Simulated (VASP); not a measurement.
HfO2, 3 atoms in the cell. It takes space group Fmm2 (No. 42, orthorhombic). The conventional cell has a = 4.827 Å, b = 5.352 Å, c = 4.827 Å, α = 90.00°, β = 90.00°, γ = 90.00°. Within 2.8 Å of Hf (site symmetry mm2) lie 8 O at 2.12 to 2.22 Å. Within 2.8 Å of O (site symmetry 2) lie 4 Hf at 2.12 to 2.22 Å and 6 O at 2.41 to 2.68 Å. 

| Item | Value |
| --- | --- |
| Program | VASP 6.6.1 |
| Task | single point |
| Functional | LDA |
| Potentials or basis | VASP PAW LDA potentials, release 64 (Hf_pv, O) |
| Cutoff | 600 eV |
| k mesh | 8 × 8 × 8 |
| Occupations | gaussian, width 0.05 eV |
| Spin | no spin polarisation |
| Hubbard terms | Hf d U = 8.0 eV |
| Dipole correction | no |
| Further INCAR settings | ALGO = Normal; EDIFF = 1e-06; NBANDS = 18 |

Potentials or basis: VASP PAW LDA potentials, release 64 (Hf_pv, O).

Launch:

```console
$ cat potpaw_LDA.64/Hf_pv/POTCAR potpaw_LDA.64/O/POTCAR > POTCAR
$ mpirun -np 1 vasp_std > vasp.out
```

Hardware: 1 thread of Intel(R) Xeon(R) Processor (Emerald Rapids), on a shared host.

**Question.** How long does it take, and how much memory?

**Answer.** It took 95 s on 1 thread of Intel(R) Xeon(R) Processor (Emerald Rapids), on a shared host, peak memory 0.19 GiB. Counts: scf iterations 13, k points 95.
